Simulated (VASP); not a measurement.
# GaAs: single point with PBEsol+D3(BJ)

The system is GaAs.

```xyz
2
Lattice="0.0000 2.8823 2.8823 2.8823 0.0000 2.8823 2.8823 2.8823 0.0000" Properties=species:S:1:pos:R:3 pbc="T T T"
As    4.3234    4.3234    4.3234
Ga    0.0000    0.0000    0.0000
```

```json
{
 "Program": "VASP 6.6.1",
 "Task": "single point",
 "Functional": "PBEsol",
 "Dispersion": "D3(BJ)",
 "Potentials or basis": "VASP PAW PBE potentials, release 64 (As, Ga_d)",
 "Cutoff": "520 eV",
 "k mesh": "8 × 8 × 8",
 "Occupations": "fermi-dirac, width 0.05 eV",
 "Spin": "no spin polarisation",
 "Dipole correction": "no",
 "Further INCAR settings": "ALGO = Normal; EDIFF = 1e-07; NBANDS = 16"
}
```

| Item | Value |
| --- | --- |
| Pressure | -5.1 GPa |
| Dispersion energy per atom | -0.283 eV |

Levels at points of the mesh, in eV from the Fermi level:
| k point | band 6 | band 7 | band 8 | band 9 | band 10 | band 11 | band 12 | band 13 |
| --- | --- | --- | --- | --- | --- | --- | --- | --- |
| (0.00, 0.00, 0.00) | -12.42 | -0.07 | -0.07 | -0.07 | -0.04 | 3.60 | 3.60 | 3.60 |
| (0.50, 0.00, 0.00) | -10.81 | -6.44 | -1.13 | -1.13 | 0.70 | 4.49 | 4.49 | 7.45 |
| (0.50, 0.50, 0.00) | -10.14 | -6.65 | -2.57 | -2.57 | 1.39 | 1.53 | 9.60 | 9.60 |

Run time: 29 s on 1 thread of Intel Xeon 6975P-C, with other jobs on the host, peak memory 0.19 GiB.

Caveat: the PAW data sets were made with another functional, which shifts forces and pressure a little; pairwise dispersion overbinds metals, which lowers pressure and volume.
